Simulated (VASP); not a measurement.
Au: single point with PBEsol

Au:

```
Au
1.0
     0.00000   -2.04550   -2.04550
     0.00000    2.04550   -2.04550
     4.09100    0.00000    0.00000
Au
2
Cartesian
  2.0455 -0.0707 -2.1162
  0.0000 0.0707 0.0707
```

This cell differs from its parent crystal: atoms displaced along a vibrational mode.

```
Program             : VASP 6.6.1
Task                : single point
Functional          : PBEsol
Potentials or basis : VASP PAW PBE potentials, release 64 (Au)
Cutoff              : 520 eV
k mesh              : 16 × 16 × 12
Occupations         : gaussian, width 0.15 eV
Spin                : no spin polarisation
```

| Item | Value |
| --- | --- |
| Pressure | 0.1 GPa |
| Largest force | 0.506 eV/Å |
| Band gap on the k mesh | zero (bands 11 and 12 overlap by 7.10 eV) |

Forces on the atoms (eV/Å):
```
Au   0.000  0.358  0.358
Au   0.000 -0.358 -0.358
```

Stress tensor (GPa, compression positive):
```
 1.37  0.00  0.00
 0.00 -0.50 -1.11
 0.00 -1.11 -0.50
```

Levels at points of the mesh, in eV from the Fermi level:
| k point | band 9 | band 10 | band 11 | band 12 | band 13 | band 14 |
| --- | --- | --- | --- | --- | --- | --- |
| (0.00, 0.00, 0.00) | -2.06 | -1.81 | -1.58 | 0.97 | 5.70 | 9.94 |
| (0.50, 0.00, 0.00) | -3.70 | -2.62 | -0.59 | -0.02 | 7.92 | 9.01 |
| (0.00, 0.50, 0.00) | -3.05 | -3.05 | -0.31 | -0.31 | 8.46 | 8.46 |
| (0.50, 0.50, 0.00) | -1.65 | -1.65 | 1.05 | 1.05 | 5.64 | 5.64 |
| (0.00, 0.00, 0.50) | -3.17 | -3.17 | -2.51 | -2.51 | 13.87 | 13.87 |
| (0.50, 0.00, 0.50) | -1.99 | -1.99 | -0.89 | -0.89 | 2.97 | 2.97 |
| (0.00, 0.50, 0.50) | -1.95 | -1.95 | -1.01 | -1.01 | 3.05 | 3.05 |
| (0.50, 0.50, 0.50) | -1.65 | -1.65 | 4.58 | 4.58 | 5.99 | 5.99 |

It took 83 s on 1 thread of Intel(R) Xeon(R) 6975P-C (Granite Rapids), with other jobs on the host, peak memory 0.37 GiB.

Caveat: the cell differs from its parent crystal (atoms displaced along a vibrational mode); the PAW data sets were made with another functional, which shifts forces and pressure a little; spin-orbit coupling is left out, which moves the levels of the heavy elements.
